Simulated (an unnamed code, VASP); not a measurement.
**W: VASP beside the unnamed code**

```xyz
8
Lattice="5.1307 0.0000 0.0000 0.0000 5.1307 0.0000 0.0000 0.0000 5.1307" Properties=species:S:1:pos:R:3 pbc="T T T"
W     0.0000    0.0000    0.0000
W     2.5654    2.5654    2.5654
W     0.0000    2.5654    1.2827
W     0.0000    2.5654    3.8481
W     1.2827    0.0000    2.5654
W     3.8481    0.0000    2.5654
W     2.5654    3.8481    0.0000
W     2.5654    1.2827    0.0000
```

Alike in both runs: task single point; functional PBEsol; k mesh 8 × 8 × 8; occupations gaussian, width 0.1 eV; no spin polarisation.

|  | VASP | unnamed code |
| --- | --- | --- |
| version | VASP 6.6.1 | unnamed code |
| potentials or method | VASP PAW PBE potentials, release 64 (W_sv) | scalar-relativistic, plane waves, PAW |
| plane-wave cutoff (eV) | 520 | 420 |
| valence electrons in the cell | 112 | 112 |

VASP gave:

* gap on the k mesh at the Fermi level (eV): none
* pressure (GPa): -15.9

Estimate the unnamed code's values.

gap on the k mesh at the Fermi level (eV): none; pressure (GPa): -16.4.

VASP's potentials were made for PBE, not for PBEsol. A gap of «none» marks a metal or a gap that the smearing closes.

Neither program's run includes spin-orbit coupling.

Run times:

- unnamed code: 3.9 s of wall time on 2 threads of an Intel Xeon 6975P-C (Granite Rapids), started by `dft run input.yaml --threads 2 --pin off --max-ram 5120MiB --backend cpu --events-out ev --progress --plain --runs-dir out`.

Each run was timed once on a shared host, so it is rough. A run may also have computed things that aren't shown. The unnamed code was a development build.
